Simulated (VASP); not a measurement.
## CO: single point with PBE

CO:

```
C O
1.0
     5.63000    0.00000    0.00000
     0.00000    5.63000    0.00000
     0.00000    0.00000    5.63000
C O
4 4
Direct
  0.95800 0.95800 0.95800
  0.54200 0.04200 0.45800
  0.45800 0.54200 0.04200
  0.04200 0.45800 0.54200
  0.06700 0.06700 0.06700
  0.43300 0.93300 0.56700
  0.56700 0.43300 0.93300
  0.93300 0.56700 0.43300
```

```yaml
Program: VASP 6.6.1
Task: single point
Functional: PBE
Potentials_or_basis: VASP PAW PBE potentials, release 64 (C, O)
Cutoff: 600 eV
k_mesh: 3 × 3 × 3
Occupations: fermi-dirac, width 0.1 eV
Spin: non-collinear spin, zero start, spin-orbit coupling
Starting_moments: "[[0.0, 0.0, 0.0], [0.0, 0.0, 0.0], [0.0, 0.0, 0.0], [0.0, 0.0, 0.0], [0.0, 0.0, 0.0], [0.0, 0.0, 0.0], [0.0, 0.0, 0.0], [0.0, 0.0, 0.0]] μB"
```

| Quantity | Value |
| --- | --- |
| Pressure | 15.6 GPa |
| Largest force | 12.097 eV/Å |
| Net moment | 0.00 μB per cell |
| Valence electrons inside the program's atomic spheres | C 2.68; O 5.32 |

Forces in eV/Å, atoms in the order of the input:
```
C   -6.978 -6.978 -6.978
C    6.978  6.978 -6.978
C   -6.978  6.978  6.978
C    6.978 -6.978  6.978
O    6.984  6.984  6.984
O   -6.984 -6.984  6.984
O    6.984 -6.984 -6.984
O   -6.984  6.984 -6.984
```

Moments on the atoms (μB; x, y, z):
```
C   0.00 0.00 0.00
C   0.00 0.00 0.00
C   0.00 0.00 0.00
C   0.00 0.00 0.00
O   0.00 0.00 0.00
O   0.00 0.00 0.00
O   0.00 0.00 0.00
O   0.00 0.00 0.00
```

Wall time 3.5 min on 1 thread of Intel(R) Xeon(R) Processor (Emerald Rapids), with other jobs on the host, peak memory 0.76 GiB.

Caveat: the k points lie up to 0.37 Å⁻¹ apart; this functional lacks dispersion, which holds the molecules together, so the pressure and a relaxed volume are unreliable; forces of over 1 eV/Å act on the atoms, so gaps and moduli don't describe the material at rest.
